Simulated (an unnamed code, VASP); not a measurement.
**Zr2W: VASP beside the unnamed code**

```
Zr W
1.0
     5.81411    0.00000    0.00000
     0.00000    5.81411    0.00000
     0.00000    0.00000    4.46522
Zr W
4 2
Direct
  0.31416 0.31416 0.00000
  0.18584 0.81416 0.50000
  0.68584 0.68584 0.00000
  0.81416 0.18584 0.50000
  0.00000 0.00000 0.00000
  0.50000 0.50000 0.50000
```

Alike in both runs: task relaxation of cell and atoms; functional PBE; k mesh 8 × 8 × 8; occupations gaussian, width 0.1 eV; no spin polarisation.

```csv
,VASP,unnamed code
version,VASP 6.6.1,unnamed code
potentials or method,"VASP PAW PBE potentials, release 64 (Zr_sv, W_sv)","scalar-relativistic, plane waves, PAW"
plane-wave cutoff (eV),500,420
valence electrons in the cell,76,76
```

|  | VASP | unnamed code | unnamed code less VASP |
| --- | --- | --- | --- |
| gap on the k mesh at the Fermi level, each at its own relaxed structure (eV) | none | none | - |
| relaxed volume (Å³/atom) | 25.12 | 25.06 | -0.058 |
| relaxed length of the cell vector where the two differ most in proportion (Å) | 5.802 | 5.796 | -0.0062 |

A gap of «none» marks a metal or a gap that the smearing closes.

Spin-orbit coupling is off throughout.

Cost of the runs:

|  | VASP | unnamed code |
| --- | --- | --- |
| wall time | not given | 137 s |
| run on | 1 core | 1 thread |
| processor | virtual AMD Turin | Intel Xeon Platinum 8375C (Ice Lake) |
| launch command | `mpirun -np 1 vasp_std > vasp.out` | `dft run input.yaml --threads 1 --pin off --max-ram 2560MiB --backend cpu --events-out ev --progress --plain --runs-dir out` |

Each time is that of a single run on a shared host, so it is rough. The unnamed code's time covers its whole relaxation, of 5 steps. The unnamed code was a development build.
